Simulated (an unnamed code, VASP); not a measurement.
## Ta in VASP and in the unnamed code

INCAR

```
SYSTEM = Ta
PREC = Accurate
ENCUT = 520
EDIFF = 1E-6
ISMEAR = -1
SIGMA = 0.2
LREAL = .FALSE.
LASPH = .TRUE.
NELM = 100
ALGO = Normal
ISIF = 2
LWAVE = .FALSE.
LCHARG = .FALSE.
NBANDS = 12
```

KPOINTS

```
Automatic mesh
0
G
  14 14 14
  0 0 0
```

POSCAR

```
Ta
1.0
   -1.6276710318      1.6276710318      1.6276710318
    1.6276710318     -1.6276710318      1.6276710318
    1.6276710318      1.6276710318     -1.6276710318
Ta
1
Direct
    0.0000000000      0.0000000000      0.0000000000
```

Input for the unnamed code:

```yaml
crystal:
  lattice:
    - [-1.6276710318, 1.6276710318, 1.6276710318]
    - [1.6276710318, -1.6276710318, 1.6276710318]
    - [1.6276710318, 1.6276710318, -1.6276710318]
  atoms:
    - { symbol: Ta, position: [0.0, 0.0, 0.0] }
hamiltonian:
  xc: lda
  pseudopotentials:
    kind: paw
    paw:
      Ta: "pseudopotentials/Ta.paw"
basis:
  ecutwfc: 420
  fft_grid_basis: typed
kpoints:
  mp_grid: { grid: [14, 14, 14], shift: [0, 0, 0] }
magnetization:
  spin_polarized: false
scf:
  occupations: { method: fermi_dirac, width: 0.2 }
  lower_state_search: "off"
output:
  stress: true
  write_density: true
  write_potential: true
  elf: true
  volumetric_format: npy
```

Alike in both runs: task single point; functional LDA; k mesh 14 × 14 × 14; occupations fermi-dirac, width 0.2 eV; no spin polarisation.

```csv
,VASP,unnamed code
version,VASP 6.6.1,unnamed code
potentials or method,"VASP PAW LDA potentials, release 64 (Ta_pv), cutoff 520 eV","plane waves (420 eV) with PAW, scalar-relativistic"
valence electrons in the cell,11,13
```

|  | VASP | unnamed code | unnamed code less VASP |
| --- | --- | --- | --- |
| pressure (GPa) | 1.3 | 0.4 | -0.88 |

LDA's correlation is that of Perdew and Zunger in VASP and of Perdew and Wang (1992) in the unnamed code. VASP's potentials hold 11 valence electrons a cell and the unnamed code's 13, so a difference there can come from the potentials and not from the codes.

Neither program's run includes spin-orbit coupling.

How long it took:

- unnamed code: 0.98 s of wall time on 2 threads of an Arm Neoverse V1, started by `dft run input.yaml --threads 2 --pin off --max-ram 5120MiB --backend cpu --events-out ev --progress --plain --runs-dir out`.

Each time is that of a single run on a host shared with other jobs, which can slow it. A run may also have computed things that aren't shown. The unnamed code was a development build.
